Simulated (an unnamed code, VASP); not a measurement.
**SiNi: VASP beside the unnamed code**

```
Si Ni
1.0
     2.98625    0.00000    0.00000
     0.00000    3.25078    0.00000
     0.00000    0.00000    4.66770
Si Ni
2 2
Direct
  0.50000 0.50000 0.84365
  0.00000 0.00000 0.15635
  0.50000 0.50000 0.34321
  0.00000 0.00000 0.65679
```

Alike in both runs: functional r2SCAN; k mesh 14 × 12 × 10; occupations gaussian, width 0.1 eV; no spin polarisation.

The unnamed code relaxed the structure, and its values are those at the end. VASP's run is a single point on that final structure, the one shown.

```csv
,VASP,unnamed code
version,VASP 6.6.1,unnamed code
potentials or method,"VASP PAW PBE potentials, release 64 (Si, Ni)","scalar-relativistic, plane waves, PAW"
plane-wave cutoff (eV),520,500
valence electrons in the cell,28,44
```

```tsv
	VASP	unnamed code	unnamed code less VASP
gap on the k mesh at the Fermi level (eV)	none	none	-
pressure (GPa)	0.2	0.0	-0.17
rms of the force components (eV/Å)	0.004	0.000	-0.0039
```

VASP's potentials were made for PBE, not for r2SCAN. A gap of «none» marks a metal or a gap that the smearing closes. The functional is the same, so the differences come from potentials, cutoffs and numerics. VASP's potentials hold 28 valence electrons a cell and the unnamed code's 44, so a difference there can come from the potentials and not from the codes.

How long it took:

|  | VASP | unnamed code |
| --- | --- | --- |
| wall time | not given | 6.8 min |
| run on | 1 core | 1 thread |
| processor | Intel Xeon 6975P-C (Granite Rapids) | Arm Neoverse V1 |
| launch command | `mpirun -np 1 vasp_std > vasp.out` | `dft run input.yaml --threads 1 --pin off --max-ram 2560MiB --backend cpu --events-out ev --progress --plain --runs-dir out` |

Each time is that of a single run on a shared host, so it is rough. The unnamed code's time covers its whole relaxation, of 7 steps. The unnamed code was a development build. These times show the scale of the cost.
